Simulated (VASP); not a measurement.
# Ti (P6/mmm) in VASP: further runs

Ti is run at these levels: PBEsol; tasks: single point.

Everything below comes from runs of VASP 6.6.1. Logs are shortened: lines on timing, memory, paths and dates and some standing lists are left out, and cuts for length are marked.

### Step 1. The cell of the first run

Symmetry: P6/mmm, No. 191, hexagonal system. Conventional cell: a = 4.741 Å, b = 4.741 Å, c = 2.729 Å, α = 90.00°, β = 90.00°, γ = 120.00°. Ti (site symmetry 6/mmm) has 14 Ti at 2.73 to 3.06 Å within 3.6 Å. Ti (site symmetry -6m2) has 11 Ti at 2.73 to 3.06 Å within 3.6 Å.

This isn't the form of Ti at room conditions, which is hcp.

### Step 2. Single point, PBEsol (strain +0.050 along x and y, -0.025 along z)

INCAR reads:

```
SYSTEM = Ti
PREC = Accurate
ENCUT = 550
EDIFF = 1E-6
ISMEAR = 0
SIGMA = 0.15
LREAL = .FALSE.
LASPH = .TRUE.
NELM = 300
ALGO = All
ISIF = 2
LWAVE = .FALSE.
LCHARG = .FALSE.
GGA = PS
NBANDS = 25
GGA_COMPAT = .FALSE.
ISEARCH = 1
KPAR = 4
```

KPOINTS reads:

```
Automatic mesh
0
G
  12 12 18
  0 0 0
```

POSCAR reads:

```
Ti
1.0
    4.7410545669      0.0000000000      0.0000000000
   -2.3705272834      4.1058736957      0.0000000000
    0.0000000000      0.0000000000      2.7288238130
Ti
3
Direct
    0.0000000000      0.0000000000      0.0000000000
    0.3333333333      0.6666666667      0.5000000000
    0.6666666667      0.3333333333      0.5000000000
```

Potentials or basis: VASP PAW PBE potentials, release 64 (Ti_sv).

On the command line:

```
cat potpaw_PBE.64/Ti_sv/POTCAR > POTCAR
mpirun -np 4 vasp_std > vasp.out
```

OUTCAR:

```text
SYSTEM = Ti
   PREC = Accurate
   ENCUT = 550
   EDIFF = 1E-6
   ISMEAR = 0
   LREAL = .FALSE.
   LASPH = .TRUE.
   NELM = 300
   ISIF = 2
   GGA = PS

 ion  position               nearest neighbor table
   1  0.000  0.000  0.000-
   2  0.333  0.667  0.500-   3 2.74   3 2.74   3 2.74
   3  0.667  0.333  0.500-   2 2.74   2 2.74   2 2.74

  LATTYP: Found a hexagonal cell.
 ALAT       =     4.7410545669
 C/A-ratio  =     0.5755731714

  Lattice vectors:

 A1 = (   4.7410545669,   0.0000000000,   0.0000000000)
 A2 = (  -2.3705272834,   4.1058736957,   0.0000000000)
 A3 = (   0.0000000000,   0.0000000000,   2.7288238130)

Analysis of symmetry for initial positions (statically):
=====================================================================
 Subroutine PRICEL returns:
 Original cell was already a primitive cell.

 Routine SETGRP: Setting up the symmetry group for a
 hexagonal supercell.

 Subroutine GETGRP returns: Found 24 space group operations
 (whereof 24 operations were pure point group operations)
 out of a pool of 24 trial point group operations.

The static configuration has the point symmetry D_6h.

Analysis of symmetry for dynamics (positions and initial velocities):
=====================================================================
 Subroutine PRICEL returns:
 Original cell was already a primitive cell.

 Routine SETGRP: Setting up the symmetry group for a
 hexagonal supercell.

 Subroutine GETGRP returns: Found 24 space group operations
 (whereof 24 operations were pure point group operations)
 out of a pool of 24 trial point group operations.

The dynamic configuration has the point symmetry D_6h.

 Subroutine INISYM returns: Found 24 space group operations
 (whereof 24 operations are pure point group operations),
 and found     1 'primitive' translations

----------------------------------------------------------------------------------------

                                     Primitive cell

  volume of cell :      53.1198

  direct lattice vectors                    reciprocal lattice vectors
     4.741054567  0.000000000  0.000000000     0.210923537  0.121776761  0.000000000
    -2.370527283  4.105873696  0.000000000     0.000000000  0.243553522  0.000000000
     0.000000000  0.000000000  2.728823813     0.000000000  0.000000000  0.366458250

  length of vectors
[... 81 lines left out ...]
   LASPH  =      T    aspherical Exc in radial PAW
   ENCUT  =  550.0 eV  40.42 Ry    6.36 a.u.   9.07  9.07  5.22*2*pi/ulx,y,z
   NELM   =    300;   NELMIN=  2; NELMDL= -5     # of ELM steps
   EDIFF  = 0.1E-05   stopping-criterion for ELM
   LREAL  =      F    real-space projection
   EDIFFG = 0.1E-04   stopping-criterion for IOM
   NSW    =      0    number of steps for IOM
   IBRION =     -1    ionic relax: 0-MD 1-quasi-New 2-CG
   NFREE  =      0    steps in history (QN), initial steepest desc. (CG)
   ISIF   =      2    stress and relaxation
   ISYM   =      2    0-nonsym 1-usesym 2-fastsym
   POTIM  = 0.5000    time-step for ionic-motion
   TEBEG  =    0.0;   TEEND  =   0.0 temperature during run
   PSTRESS=    0.0 pullay stress
   NELECT =      36.0000    total number of electrons
   NUPDOWN=      -1.0000    fix difference up-down
   EMIN   =  10.00;   EMAX   =-10.00  energy-range for DOS
   EFERMI =   0.00;   METHOD = LEGACY
   ISMEAR =     0;   SIGMA  =   0.15  broadening in eV -4-tet -1-fermi 0-gaus
   EFERMI_NEDOS =   21; number of points for ismear=-14 and -15
   IALGO  =     58    algorithm
   IMIX   =      4    mixing-type and parameters
     AMIX     =   0.40;   BMIX     =  1.00
     AMIX_MAG =   1.60;   BMIX_MAG =  1.00
  volume/ion in A,a.u.               =      17.71       119.49
  Fermi-wavevector in a.u.,A,eV,Ry     =   1.437994  2.717414 28.134479  2.067826
  Thomas-Fermi vector in A             =   2.557010
   LORBIT       =      0    0 simple, 1 ext, 2 COOP (PROOUT), +10 PAW based schemes
   GGA     = PS    functional components
   LHFCALC =     F    Hartree Fock is set to
   AEXX    =    0.0000 exact exchange contribution
   IVDW    =     0    specifies the selected vdW correction
   LEPSILON=     F    determine dielectric tensor
   LRPA    =     F    only Hartree local field effects (RPA)
 non-spin polarized calculation
 Gauss-broadening in eV      SIGMA  =   0.15
  energy-cutoff  :      550.00
  volume of cell :       53.12
 maximum number of plane-waves:      1580
   NGX = 19   NGY = 19   NGZ = 11

 number of electron      36.0000013 magnetization

 Free energy of the ion-electron system (eV)
  ---------------------------------------------------
  ext. energy  EPLUGINS =         0.00000000
  ---------------------------------------------------
  free energy    TOTEN  =       -24.87762550 eV

  energy without entropy =      -24.83948021  energy(sigma->0) =      -24.85855286

 E-fermi :   7.7851     XC(G=0): -11.5421

 val. band max:        7.7853582292   @ k =   0.4167   0.1667   0.2222
 cond. band min:       7.7900274950   @ k =   0.3333   0.0000   0.1111
 fundamental gap:      0.0046692658
 Fermi energy:         7.7851119492

 k-point     1 :       0.0000    0.0000    0.0000
  band No.  band energies     occupation
      1     -48.7905      2.00000
      2     -48.5698      2.00000
      3     -48.4567      2.00000
      4     -25.1924      2.00000
      5     -25.1924      2.00000
      6     -25.0669      2.00000
[... 661 lines left out ...]
     24       9.8323      0.00000
     25      10.8750      0.00000

 [... further k-points ...]

------------------------ aborting loop because EDIFF is reached ----------------------------------------

  FORCE on cell =-STRESS in cart. coord.  units (eV):
  Direction    XX          YY          ZZ          XY          YZ          ZX
  --------------------------------------------------------------------------------------
  -------------------------------------------------------------------------------------
  Total       -3.7382815     -3.7382815      0.2706802     -0.0000000     -0.0000000      0.0000000
  in kB     -112.7525966   -112.7525966      8.1641514     -0.0000000     -0.0000000      0.0000000
  external PRESSURE =     -72.4470139 kB  Pullay stress =       0.0000000 kB

 VOLUME and BASIS-vectors are now :
 -----------------------------------------------------------------------------
  energy-cutoff  :      550.00
  volume of cell :       53.12
      direct lattice vectors                 reciprocal lattice vectors
     4.741054567  0.000000000  0.000000000     0.210923537  0.121776761  0.000000000
    -2.370527283  4.105873696  0.000000000     0.000000000  0.243553522  0.000000000
     0.000000000  0.000000000  2.728823813     0.000000000  0.000000000  0.366458250

 POSITION                                       TOTAL-FORCE (eV/Angst)
 -----------------------------------------------------------------------------------
      0.00000      0.00000      0.00000        -0.000000      0.000000      0.000000
     -0.00000      2.73725      1.36441        -0.000000      0.000000     -0.000000
      2.37053      1.36862      1.36441         0.000000     -0.000000      0.000000
 -----------------------------------------------------------------------------------
    total drift:                                0.000000      0.000000     -0.000000

  FREE ENERGIE OF THE ION-ELECTRON SYSTEM (eV)
  ---------------------------------------------------
  free  energy   TOTEN  =       -24.8776255045 eV

  energy  without entropy=      -24.8394819573  energy(sigma->0) =      -24.85855373
```

OSZICAR:

```text
N       E                     dE             d eps       ncg     rms           ort
DAV:   1     0.437646945802E+03    0.43765E+03   -0.19931E+04  4750   0.195E+03
DAV:   2     0.206707294432E+02   -0.41698E+03   -0.41014E+03  4750   0.526E+02
DAV:   3    -0.247783187180E+02   -0.45449E+02   -0.44367E+02  4750   0.149E+02
DAV:   4    -0.284335709698E+02   -0.36553E+01   -0.36309E+01  4750   0.378E+01
DAV:   5    -0.286409413260E+02   -0.20737E+00   -0.20730E+00  4750   0.764E+00
SDA:   6    -0.195778117581E+02    0.90631E+01   -0.20730E+00  4750   0.327E+02   0.000E+00
CGA:   7    -0.236056875476E+02   -0.40279E+01   -0.40098E+01  4750   0.378E+01   0.101E+00
CGA:   8    -0.245548392577E+02   -0.94915E+00   -0.97837E+00  4750   0.166E+01  -0.325E+00
CGA:   9    -0.247088210826E+02   -0.15398E+00   -0.15245E+00  4750   0.521E+00   0.612E-02
CGA:  10    -0.248051963624E+02   -0.96375E-01   -0.96332E-01  4750   0.236E+00  -0.434E-02
CGA:  11    -0.248573641847E+02   -0.52168E-01   -0.52190E-01  4750   0.590E-01  -0.465E-03
CGA:  12    -0.248680458462E+02   -0.10682E-01   -0.10682E-01  4750   0.406E-01  -0.132E-03
[... 17 lines left out ...]
CGA:  30    -0.248776250560E+02   -0.12906E-05   -0.13713E-05  4750   0.343E-05  -0.323E-06
CGA:  31    -0.248776255045E+02   -0.44849E-06   -0.43793E-06  4750   0.379E-05  -0.105E-06
   1 F= -.24877626E+02 E0= -.24858554E+02  d E =-.381435E-01
```

Wall time 1.7 min (4 MPI ranks of AMD EPYC 7R13 (Zen 3), shared host); peak memory 0.53 GiB.

Results:

- Free energy: -24.8776 eV
- Pressure: -7.2 GPa
- Band gap on the k mesh: zero (bands 18 and 19 overlap by 0.37 eV)

Levels at points of the mesh, in eV from the Fermi level:
```tsv
k point	band 15	band 16	band 17	band 18	band 19	band 20	band 21	band 22
(0.00, 0.00, 0.00)	-0.70	-0.70	-0.61	-0.61	-0.34	0.34	1.27	1.27
(0.50, 0.00, 0.00)	-2.48	-0.47	-0.40	-0.29	0.03	0.25	0.80	1.66
(0.00, 0.00, 0.50)	-1.76	-1.42	-1.42	-1.25	0.86	0.86	1.39	1.39
(0.50, 0.00, 0.50)	-1.60	-1.01	-0.52	-0.19	0.40	1.02	1.14	1.16
```

Caveat: the cell differs from its parent crystal (strain +0.050 along x and y, -0.025 along z); the stress differs along the axes, from -11 to 1 GPa; the PAW data sets were made with another functional, which shifts forces and pressure a little.

### Step 3. Single point, PBEsol (strain +0.000 along x and y, +0.025 along z)

INCAR is that of step 2.

KPOINTS reads:

```
regular mesh
0
G
  12 12 18
  0 0 0
```

POSCAR reads:

```
Ti
1.0
    4.5152900637      0.0000000000      0.0000000000
   -2.2576450318      3.9103559006      0.0000000000
    0.0000000000      0.0000000000      2.8687634958
Ti
3
Direct
    0.0000000000      0.0000000000      0.0000000000
    0.3333333333      0.6666666667      0.5000000000
    0.6666666667      0.3333333333      0.5000000000
```

Potentials or basis: VASP PAW PBE potentials, release 64 (Ti_sv).

On the command line:

```
cat potpaw_PBE.64/Ti_sv/POTCAR > POTCAR
mpirun -np 4 vasp_std > vasp.out
```

OUTCAR:

```text
SYSTEM = Ti
   PREC = Accurate
   ENCUT = 550
   EDIFF = 1E-6
   ISMEAR = 0
   LREAL = .FALSE.
   LASPH = .TRUE.
   NELM = 300
   ISIF = 2
   GGA = PS

 ion  position               nearest neighbor table
   1  0.000  0.000  0.000-
   2  0.333  0.667  0.500-   3 2.61   3 2.61   3 2.61
   3  0.667  0.333  0.500-   2 2.61   2 2.61   2 2.61

  LATTYP: Found a hexagonal cell.
 ALAT       =     4.5152900637
 C/A-ratio  =     0.6353442316

  Lattice vectors:

 A1 = (   4.5152900637,   0.0000000000,   0.0000000000)
 A2 = (  -2.2576450318,   3.9103559006,   0.0000000000)
 A3 = (   0.0000000000,   0.0000000000,   2.8687634958)

Analysis of symmetry for initial positions (statically):
=====================================================================
 Subroutine PRICEL returns:
 Original cell was already a primitive cell.

 Routine SETGRP: Setting up the symmetry group for a
 hexagonal supercell.

 Subroutine GETGRP returns: Found 24 space group operations
 (whereof 24 operations were pure point group operations)
 out of a pool of 24 trial point group operations.

The static configuration has the point symmetry D_6h.

Analysis of symmetry for dynamics (positions and initial velocities):
=====================================================================
 Subroutine PRICEL returns:
 Original cell was already a primitive cell.

 Routine SETGRP: Setting up the symmetry group for a
 hexagonal supercell.

 Subroutine GETGRP returns: Found 24 space group operations
 (whereof 24 operations were pure point group operations)
 out of a pool of 24 trial point group operations.

The dynamic configuration has the point symmetry D_6h.

 Subroutine INISYM returns: Found 24 space group operations
 (whereof 24 operations are pure point group operations),
 and found     1 'primitive' translations

[... 112 lines left out ...]
   EFERMI_NEDOS =   21; number of points for ismear=-14 and -15
   IALGO  =     58    algorithm
   IMIX   =      4    mixing-type and parameters
     AMIX     =   0.40;   BMIX     =  1.00
     AMIX_MAG =   1.60;   BMIX_MAG =  1.00
  volume/ion in A,a.u.               =      16.88       113.94
  Fermi-wavevector in a.u.,A,eV,Ry     =   1.460977  2.760847 29.041014  2.134454
  Thomas-Fermi vector in A             =   2.577363
   LORBIT       =      0    0 simple, 1 ext, 2 COOP (PROOUT), +10 PAW based schemes
   GGA     = PS    functional components
   LHFCALC =     F    Hartree Fock is set to
   AEXX    =    0.0000 exact exchange contribution
   IVDW    =     0    specifies the selected vdW correction
   LEPSILON=     F    determine dielectric tensor
   LRPA    =     F    only Hartree local field effects (RPA)
 non-spin polarized calculation
 Gauss-broadening in eV      SIGMA  =   0.15
  energy-cutoff  :      550.00
  volume of cell :       50.65
 maximum number of plane-waves:      1499
 NGX is ok and might be reduce to    36

 number of electron      36.0000009 magnetization

 Free energy of the ion-electron system (eV)
  ---------------------------------------------------
  ext. energy  EPLUGINS =         0.00000000
  ---------------------------------------------------
  free energy    TOTEN  =       -25.04931769 eV

  energy without entropy =      -25.01767326  energy(sigma->0) =      -25.03349548

 E-fermi :   8.4122     XC(G=0): -11.7685

 val. band max:        8.4054041031   @ k =   0.4167   0.1667   0.2222
 cond. band min:       8.4215551041   @ k =   0.2500   0.1667   0.0556
 fundamental gap:      0.0161510010
 Fermi energy:         8.4121525936

 k-point     1 :       0.0000    0.0000    0.0000
  band No.  band energies     occupation
      1     -48.2423      2.00000
      2     -47.9660      2.00000
      3     -47.7736      2.00000
      4     -24.6642      2.00000
      5     -24.6642      2.00000
      6     -24.5648      2.00000
[... 661 lines left out ...]
     24      10.5587      0.00000
     25      10.9985      0.00000

 [... further k-points ...]

------------------------ aborting loop because EDIFF is reached ----------------------------------------

  FORCE on cell =-STRESS in cart. coord.  units (eV):
  Direction    XX          YY          ZZ          XY          YZ          ZX
  --------------------------------------------------------------------------------------
  -------------------------------------------------------------------------------------
  Total       -0.5041487     -0.5041487     -1.9448717     -0.0000000      0.0000000     -0.0000000
  in kB      -15.9467640    -15.9467640    -61.5183738     -0.0000000      0.0000000     -0.0000000
  external PRESSURE =     -31.1373006 kB  Pullay stress =       0.0000000 kB

 VOLUME and BASIS-vectors are now :
 -----------------------------------------------------------------------------
  energy-cutoff  :      550.00
  volume of cell :       50.65
      direct lattice vectors                 reciprocal lattice vectors
     4.515290064  0.000000000  0.000000000     0.221469714  0.127865599  0.000000000
    -2.257645032  3.910355901  0.000000000     0.000000000  0.255731198  0.000000000
     0.000000000  0.000000000  2.868763496     0.000000000  0.000000000  0.348582238

 POSITION                                       TOTAL-FORCE (eV/Angst)
 -----------------------------------------------------------------------------------
      0.00000      0.00000      0.00000         0.000000      0.000000      0.000000
     -0.00000      2.60690      1.43438        -0.000000      0.000000     -0.000000
      2.25765      1.30345      1.43438         0.000000     -0.000000      0.000000
 -----------------------------------------------------------------------------------
    total drift:                                0.000000      0.000000     -0.000000

  FREE ENERGIE OF THE ION-ELECTRON SYSTEM (eV)
  ---------------------------------------------------
  free  energy   TOTEN  =       -25.0493176926 eV

  energy  without entropy=      -25.0176783581  energy(sigma->0) =      -25.03349803
```

stdout:

```text
POSCAR found type information on POSCAR Ti
 POSCAR found :  1 types and       3 ions
 scaLAPACK will be used
 -----------------------------------------------------------------------------
|                                                                             |
[... 62 lines left out ...]
 gam= 0.988 trial= 0.481  step=  0.4471 mean=  0.4806
 gam= 0.453 g(H,U,f)=  0.187E-05 0.268E-06 0.242E-07 ort(H,U,f) = 0.437E-06-0.349E-06-0.391E-07
 gam= 0.453 trial= 0.477  step=  0.6044 mean=  0.4773
 gam= 0.823 g(H,U,f)=  0.119E-05 0.546E-06 0.469E-07 ort(H,U,f) = 0.235E-06-0.823E-07-0.452E-08
 gam= 0.823 trial= 0.490  step=  0.3496 mean=  0.4900
 final diagonalization occupied
```

Run time: 86 s. Hardware: 4 MPI ranks of Intel Xeon Platinum 8259CL at 2.50GHz (Skylake/Cascade Lake), shared host; peak memory 0.53 GiB.

What came out:

- Free energy: -25.0493 eV
- Pressure: -3.1 GPa
- Band gap on the k mesh: zero (bands 18 and 19 overlap by 0.39 eV)

Levels at points of the mesh, in eV from the Fermi level:
| k point | band 15 | band 16 | band 17 | band 18 | band 19 | band 20 | band 21 | band 22 |
| --- | --- | --- | --- | --- | --- | --- | --- | --- |
| (0.00, 0.00, 0.00) | -0.68 | -0.68 | -0.58 | -0.58 | 0.10 | 0.82 | 1.32 | 1.32 |
| (0.50, 0.00, 0.00) | -2.66 | -0.44 | -0.35 | -0.32 | 0.10 | 0.65 | 0.82 | 1.28 |
| (0.00, 0.00, 0.50) | -2.14 | -1.87 | -1.66 | -1.66 | 1.15 | 1.15 | 1.22 | 1.22 |
| (0.50, 0.00, 0.50) | -1.70 | -1.20 | -0.77 | -0.72 | 0.36 | 0.76 | 0.89 | 1.03 |

Caveat: the cell differs from its parent crystal (strain +0.000 along x and y, +0.025 along z); the cell stands under tension; the PAW data sets were made with another functional, which shifts forces and pressure a little.

### Step 4. Single point, PBEsol (strain -0.025 along x and y, +0.000 along z)

INCAR reads:

```
SYSTEM = Ti
PREC = Accurate ; ENCUT = 520
EDIFF = 1E-6 ; ISMEAR = 0
SIGMA = 0.15 ; LREAL = .False.
LASPH = .True. ; NELM = 80
ALGO = Fast ; ISIF = 2
LWAVE = .False. ; LCHARG = .False.
GGA = PS ; NBANDS = 25
```

KPOINTS reads:

```
Automatic mesh
0
Gamma
  12 12 18
  0 0 0
```

POSCAR reads:

```
Ti
1.0
    4.4024078121      0.0000000000      0.0000000000
   -2.2012039060      3.8125970031      0.0000000000
    0.0000000000      0.0000000000      2.7987936544
Ti
3
Direct
    0.0000000000      0.0000000000      0.0000000000
    0.3333333333      0.6666666667      0.5000000000
    0.6666666667      0.3333333333      0.5000000000
```

On the command line:

```
cat potpaw_PBE.64/Ti_sv/POTCAR > POTCAR
mpirun -np 1 vasp_std > vasp.out
```

It took 11 min on 1 thread of Intel Xeon Platinum 8488C (Sapphire Rapids), shared host; peak memory 0.29 GiB.

Results (log left out):

| Item | Value |
| --- | --- |
| Free energy | -25.0189 eV |
| Pressure | 6.1 GPa |
| Band gap on the k mesh | zero (bands 18 and 19 overlap by 0.53 eV) |

Stress tensor (GPa, compression positive):
```
7.64 0.00 0.00
0.00 7.64 0.00
0.00 0.00 2.93
```

Levels at points of the mesh, in eV from the Fermi level:
| k point | band 15 | band 16 | band 17 | band 18 | band 19 | band 20 | band 21 | band 22 |
| --- | --- | --- | --- | --- | --- | --- | --- | --- |
| (0.00, 0.00, 0.00) | -0.69 | -0.69 | -0.59 | -0.59 | 0.12 | 0.88 | 1.41 | 1.41 |
| (0.50, 0.00, 0.00) | -2.87 | -0.52 | -0.43 | -0.37 | 0.07 | 0.71 | 0.85 | 1.55 |
| (0.00, 0.00, 0.50) | -2.34 | -1.85 | -1.85 | -1.85 | 1.22 | 1.22 | 1.35 | 1.35 |
| (0.50, 0.00, 0.50) | -1.90 | -1.36 | -0.85 | -0.72 | 0.34 | 0.82 | 1.12 | 1.15 |

Caveat: the cell differs from its parent crystal (strain -0.025 along x and y, +0.000 along z); the cell stands under pressure; the PAW data sets were made with another functional, which shifts forces and pressure a little.

(Continued in part 2 of 2.)
